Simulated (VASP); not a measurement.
Crystal: Li2IF.

```
F Li I
1.0
     3.88842    0.00000    0.00000
     0.00000    3.88842    0.00000
     0.00000    0.00000    5.17753
F Li I
1 2 1
Cartesian
  0.0000 0.0000 0.0000
  0.0000 0.0000 2.5888
  1.9442 1.9442 0.0000
  1.9442 1.9442 2.5888
```

Base run:

```yaml
Program: VASP 6.6.1
Functional: PBE
Potentials_or_basis: VASP PAW PBE potentials, release 64 (F, Li_sv, I)
Cutoff: 750 eV
k_mesh: 4 × 4 × 4
Occupations: gaussian, width 0.01 eV
Spin: no spin polarisation
```

Its results: band gap on the k mesh 4.23 eV; pressure 0.4 GPa.

**Question.** The run is repeated on the same cell with these changes: functional from PBE to r2SCAN; cutoff from 750 eV to 830 eV. What comes out?

**Answer.** Band gap on the k mesh 4.75 eV; pressure -0.2 GPa.

Caveats: spin-orbit coupling is left out, which moves the levels of the heavy elements; the PAW data sets were made with another functional, which shifts forces and pressure a little (at least some runs).

A k mesh can miss the band edges.

Wall-clock times with 4 atoms in the input: PBE single point, 34 s; r2SCAN single point, 3.7 min. They ran on one MPI rank of Intel Xeon (Emerald Rapids). Launch command: `mpirun -np 1 vasp_std > vasp.out`. Each time covers all that its run computed. The hosts were shared with other jobs.
